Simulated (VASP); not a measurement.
## Ti3S: single point with PBE

Ti3S, a slab with vacuum:

```xyz
4
Lattice="2.9075 0.0000 0.0000 0.0000 2.9075 0.0000 0.0000 0.0000 19.3060" Properties=species:S:1:pos:R:3 pbc="T T T"
Ti    1.4538    1.4538    4.0000
Ti    0.0000    0.0000    5.9030
Ti    1.4538    1.4538    7.8060
S     1.4538    2.9075    9.6714
```

```yaml
Program: VASP 6.6.1
Task: single point
Functional: PBE
Potentials_or_basis: VASP PAW PBE potentials, release 64 (Ti_sv, S)
Cutoff: 400 eV
k_mesh: 9 × 9 × 1
Occupations: gaussian, width 0.1 eV
Spin: no spin polarisation
Dipole_correction: yes
Further_INCAR_settings: ALGO = Normal; EDIFF = 1e-06; NBANDS = 29; NELMDL = -8
```

```json
{"Largest force": "1.102 eV/Å", "Band gap on the k mesh": "zero (bands 21 and 22 overlap by 0.69 eV)"}
```

Forces on the atoms (eV/Å):
```
Ti   0.000  0.000  0.089
Ti   0.000  0.000 -1.102
Ti   0.000  0.000  1.012
S    0.000  0.000  0.001
```

Levels at points of the mesh, in eV from the Fermi level:
```tsv
k point	band 18	band 19	band 20	band 21	band 22	band 23	band 24	band 25
(0.00, 0.00, 0.00)	-1.31	-0.42	-0.31	-0.01	0.43	0.81	1.31	1.34
```

It took 3.2 min on 1 thread of Intel Xeon 8481C, on a shared host, peak memory 0.25 GiB.
